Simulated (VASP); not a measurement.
# Sc3GaN (an interface model) in VASP: a series of runs

The runs below take Sc3GaN (an interface model) through single point, with PBE+D4.

All numbers are computed with VASP 6.6.1; they aren't measurements. Logs are shortened: lines on timing, memory, paths and dates and some standing lists are left out, and cuts for length are marked.

## 1. The cell of the first run

The cell holds layers of an interface, 5 atoms: a = 3.201 Å, b = 3.201 Å, c = 22.012 Å, α = 90.00°, β = 90.00°, γ = 120.00°.

## 2. Single point, PBE+D4

INCAR reads:

```
SYSTEM = Sc3GaN
PREC = Accurate
ENCUT = 520
EDIFF = 1E-6
ISMEAR = 1
SIGMA = 0.1
LREAL = .FALSE.
LASPH = .TRUE.
NELM = 120
ALGO = Normal
ISIF = 2
LWAVE = .FALSE.
LCHARG = .FALSE.
LDIPOL = .TRUE.
IDIPOL = 3
DIPOL = 0.5 0.5 0.528
GGA = PE
IVDW = 13
NBANDS = 34
GGA_COMPAT = .FALSE.
NELMDL = -8
```

KPOINTS reads:

```
Automatic mesh
0
G
  8 8 1
  0 0 0
```

POSCAR reads:

```
Sc3GaN
1.0
    3.2009321941      0.0000000000      0.0000000000
   -1.6004660971      2.7720885958      0.0000000000
    0.0000000000      0.0000000000     22.0120043031
Sc Ga N
3 1 1
Direct
    0.3333333333      0.6666666667      0.3180082969
    0.6666666667      0.3333333333      0.4342156983
    0.3333333333      0.6666666667      0.5600167911
    1.0000000000      0.0000000000      0.6615261260
    0.3333333333      0.6666666667      0.6669283930
```

Potentials or basis: VASP PAW PBE potentials, release 64 (Sc_sv, Ga_d, N).

Command:

```bash
$ cat potpaw_PBE.64/Sc_sv/POTCAR potpaw_PBE.64/Ga_d/POTCAR potpaw_PBE.64/N/POTCAR > POTCAR
$ mpirun -np 1 vasp_std > vasp.out
```

OUTCAR:

```text
SYSTEM = Sc3GaN
   PREC = Accurate
   ENCUT = 520
   EDIFF = 1E-6
   ISMEAR = 1
   LREAL = .FALSE.
   LASPH = .TRUE.
   NELM = 120
   ISIF = 2
   GGA = PE
   IVDW = 13
   NELMDL = -8

 ion  position               nearest neighbor table
   1  0.333  0.667  0.318-   2 3.16   2 3.16   2 3.16
   2  0.667  0.333  0.434-   1 3.16   1 3.16   1 3.16   3 3.33   3 3.33   3 3.33
   3  0.333  0.667  0.560-   5 2.35   4 2.90   4 2.90   4 2.90   2 3.33   2 3.33   2 3.33
   4  0.000  0.000  0.662-   5 1.85   5 1.85   5 1.85   3 2.90   3 2.90   3 2.90
   5  0.333  0.667  0.667-   4 1.85   4 1.85   4 1.85   3 2.35

  LATTYP: Found a hexagonal cell.
 ALAT       =     3.2009321941
 C/A-ratio  =     6.8767480747

  Lattice vectors:

 A1 = (   3.2009321941,   0.0000000000,   0.0000000000)
 A2 = (  -1.6004660971,   2.7720885958,   0.0000000000)
 A3 = (   0.0000000000,   0.0000000000,  22.0120043031)

Analysis of symmetry for initial positions (statically):
=====================================================================
 Subroutine PRICEL returns:
 Original cell was already a primitive cell.

 Routine SETGRP: Setting up the symmetry group for a
 hexagonal supercell.

 Subroutine GETGRP returns: Found  6 space group operations
 (whereof  6 operations were pure point group operations)
 out of a pool of 24 trial point group operations.

The static configuration has the point symmetry C_3v.

Analysis of symmetry for dynamics (positions and initial velocities):
=====================================================================
 Subroutine PRICEL returns:
 Original cell was already a primitive cell.

 Routine SETGRP: Setting up the symmetry group for a
 hexagonal supercell.

 Subroutine GETGRP returns: Found  6 space group operations
 (whereof  6 operations were pure point group operations)
 out of a pool of 24 trial point group operations.

The dynamic configuration has the point symmetry C_3v.

 Subroutine INISYM returns: Found  6 space group operations
 (whereof  6 operations are pure point group operations),
 and found     1 'primitive' translations

----------------------------------------------------------------------------------------

                                     Primitive cell

  volume of cell :     195.3184

  direct lattice vectors                    reciprocal lattice vectors
     3.200932194  0.000000000  0.000000000     0.312408992  0.180369416  0.000000000
    -1.600466097  2.772088596  0.000000000     0.000000000  0.360738831  0.000000000
[... 86 lines left out ...]
   PSTRESS=    0.0 pullay stress
   NELECT =      51.0000    total number of electrons
   NUPDOWN=      -1.0000    fix difference up-down
   EMIN   =  10.00;   EMAX   =-10.00  energy-range for DOS
   EFERMI =   0.00;   METHOD = LEGACY
   ISMEAR =     1;   SIGMA  =   0.10  broadening in eV -4-tet -1-fermi 0-gaus
   EFERMI_NEDOS =   21; number of points for ismear=-14 and -15
   IALGO  =     38    algorithm
   IMIX   =      4    mixing-type and parameters
     AMIX     =   0.40;   BMIX     =  1.00
     AMIX_MAG =   1.60;   BMIX_MAG =  1.00
  volume/ion in A,a.u.               =      39.06       263.61
  Fermi-wavevector in a.u.,A,eV,Ry     =   1.046367  1.977346 14.896786  1.094883
  Thomas-Fermi vector in A             =   2.181202
   LORBIT       =      0    0 simple, 1 ext, 2 COOP (PROOUT), +10 PAW based schemes
   GGA     = PE    functional components
   LHFCALC =     F    Hartree Fock is set to
   AEXX    =    0.0000 exact exchange contribution
   IVDW    =    13    specifies the selected vdW correction
   LEPSILON=     F    determine dielectric tensor
   LRPA    =     F    only Hartree local field effects (RPA)
 non-spin polarized calculation
 Methfessel and Paxton  Order N= 1 SIGMA  =   0.10
  energy-cutoff  :      520.00
  volume of cell :      195.32
 maximum number of plane-waves:      5290
 NGX is ok and might be reduce to    24
   NGX = 11   NGY = 11   NGZ = 81

 dipolmoment           0.000000      0.000000     -0.018540 electrons x Angstroem

 number of electron      50.9999984 magnetization

 dipolmoment           0.000000      0.000000      0.001213 electrons x Angstroem

 Free energy of the ion-electron system (eV)
  ---------------------------------------------------
  ext. energy  EPLUGINS =         0.00000000
  ---------------------------------------------------
  free energy    TOTEN  =       -29.44691375 eV

  energy without entropy =      -29.44954387  energy(sigma->0) =      -29.44779046

 E-fermi :   0.4317     XC(G=0):  -5.6506

 val. band max:        0.3705902584   @ k =   0.2500   0.2500   0.0000
 cond. band min:       0.4350345678   @ k =   0.1250  -0.0000   0.0000
 fundamental gap:      0.0644443094
 Fermi energy:         0.4317023952

 k-point     1 :       0.0000    0.0000    0.0000
  band No.  band energies     occupation
      1     -49.1805      2.00000
      2     -48.8234      2.00000
      3     -48.7899      2.00000
      4     -27.9120      2.00000
      5     -27.6030      2.00000
      6     -27.6030      2.00000
[... 359 lines left out ...]
     33       3.3851      0.00000
     34       3.5159      0.00000

------------------------ aborting loop because EDIFF is reached ----------------------------------------

 vacuum level on the upper side and lower side of the slab       (xc-potential included)        -0.323        -0.434

  DFT-D4 for vdW energy calculation

  Edisp (eV):   -1.24842

  FORCE on cell =-STRESS in cart. coord.  units (eV):
  Direction    XX          YY          ZZ          XY          YZ          ZX
  --------------------------------------------------------------------------------------
  -------------------------------------------------------------------------------------
  Total       3.12689     3.12689     0.02742    -0.00000     0.00000     0.00000
  in kB      25.64959    25.64959     0.22492    -0.00000     0.00000     0.00000
  external pressure =       17.17 kB  Pullay stress =        0.00 kB

 VOLUME and BASIS-vectors are now :
 -----------------------------------------------------------------------------
  energy-cutoff  :      520.00
  volume of cell :      195.32
      direct lattice vectors                 reciprocal lattice vectors
     3.200932194  0.000000000  0.000000000     0.312408992  0.180369416  0.000000000
    -1.600466097  2.772088596  0.000000000     0.000000000  0.360738831  0.000000000
     0.000000000  0.000000000 22.012004303     0.000000000  0.000000000  0.045429757

 POSITION                                       TOTAL-FORCE (eV/Angst)
 -----------------------------------------------------------------------------------
     -0.00000      1.84806      7.00000         0.000000     -0.000000     -0.049074
      1.60047      0.92403      9.55796         0.000000     -0.000000      0.066202
     -0.00000      1.84806     12.32709         0.000000     -0.000000     -0.027650
      0.00000      0.00000     14.56152         0.000000     -0.000000      0.004481
     -0.00000      1.84806     14.68043        -0.000000      0.000000      0.006040
 -----------------------------------------------------------------------------------
    total drift:                                0.000003      0.000000      0.001923

  FREE ENERGIE OF THE ION-ELECTRON SYSTEM (eV)
  ---------------------------------------------------
  free  energy   TOTEN  =       -30.6953362503 eV

  energy  without entropy=      -30.6979663664  energy(sigma->0) =      -30.69621296

 vacuum level on the upper side and lower side of the slab         3.769         3.648
```

stdout:

```text
POSCAR found type information on POSCAR ScGaN
 POSCAR found :  3 types and       5 ions
 scaLAPACK will be used
 LDA part: xc-table for (Slater+PW92), standard interpolation
 POSCAR, INCAR and KPOINTS ok, starting setup
 FFT: planning ... GRIDC
 FFT: planning ... GRID_SOFT
 FFT: planning ... GRID
 WAVECAR not read
 entering main loop
```

Wall time 3.4 min (1 thread of Intel Xeon (Emerald Rapids), shared host); peak memory 0.32 GiB.

Results:

```yaml
Free_energy: -30.6953 eV
Largest_force: 0.066 eV/Å
Band_gap_on_the_k_mesh: zero (an odd number of electrons rules out a gap without spin polarisation)
Dispersion_energy_per_atom: -0.250 eV
```

Forces in eV/Å, atoms in the order of the input:
```
Sc   0.000  0.000 -0.049
Sc   0.000  0.000  0.066
Sc   0.000  0.000 -0.028
Ga   0.000  0.000  0.004
N    0.000  0.000  0.006
```

## 3. Single point, PBE+D4

INCAR reads:

```
SYSTEM = Sc3GaN
  PREC = Accurate
  ENCUT = 520
  EDIFF = 1E-6
  ISMEAR = 1
  SIGMA = 0.1
  LREAL = .False.
  LASPH = .True.
  NELM = 120
  ALGO = Normal
  ISIF = 2
  LWAVE = .False.
  LCHARG = .False.
  LDIPOL = .True.
  IDIPOL = 3
  DIPOL = 0.5 0.5 0.530
  GGA = PE
  IVDW = 13
  NBANDS = 34
  GGA_COMPAT = .False.
  NELMDL = -8
```

KPOINTS reads:

```
Automatic mesh
0
Gamma
  12 12 1
  0 0 0
```

POSCAR reads:

```
Sc3GaN
1.0
    3.2009321941      0.0000000000      0.0000000000
   -1.6004660971      2.7720885958      0.0000000000
    0.0000000000      0.0000000000     22.0120043031
Sc Ga N
3 1 1
Direct
    0.3333333333      0.6666666667      0.3180082969
    0.6666666667      0.3333333333      0.4357642656
    0.3333333333      0.6666666667      0.5622687650
    1.0000000000      0.0000000000      0.6632321976
    0.3333333333      0.6666666667      0.6685703343
```

Potentials or basis: VASP PAW PBE potentials, release 64 (Sc_sv, Ga_d, N).

Command:

```bash
$ cat potpaw_PBE.64/Sc_sv/POTCAR potpaw_PBE.64/Ga_d/POTCAR potpaw_PBE.64/N/POTCAR > POTCAR
$ mpirun -np 1 vasp_std > vasp.out
```

Wall time 4.4 min (1 thread of Intel Xeon (Emerald Rapids), shared host); peak memory 0.37 GiB.

The run converged. Its results:

```yaml
Free_energy: -30.6975 eV
Largest_force: 0.034 eV/Å
Band_gap_on_the_k_mesh: zero (an odd number of electrons rules out a gap without spin polarisation)
Dispersion_energy_per_atom: -0.249 eV
```

Forces in eV/Å, atoms in the order of the input:
```
Sc   0.000  0.000 -0.005
Sc   0.000  0.000  0.002
Sc   0.000  0.000 -0.034
Ga   0.000  0.000  0.018
N    0.000  0.000  0.019
```

Levels at points of the mesh, in eV from the Fermi level:
```csv
k point,band 21,band 22,band 23,band 24,band 25,band 26,band 27,band 28,band 29,band 30
"(0.00, 0.00, 0.00)",-3.36,-2.58,-2.58,-2.40,-0.15,0.09,1.00,1.40,1.52,1.52
"(0.50, 0.00, 0.00)",-3.25,-1.43,-1.33,-1.19,-0.59,-0.24,0.22,0.55,1.21,1.41
```

The gap in the log of VASP goes by the Fermi energy; the results here count the filled bands.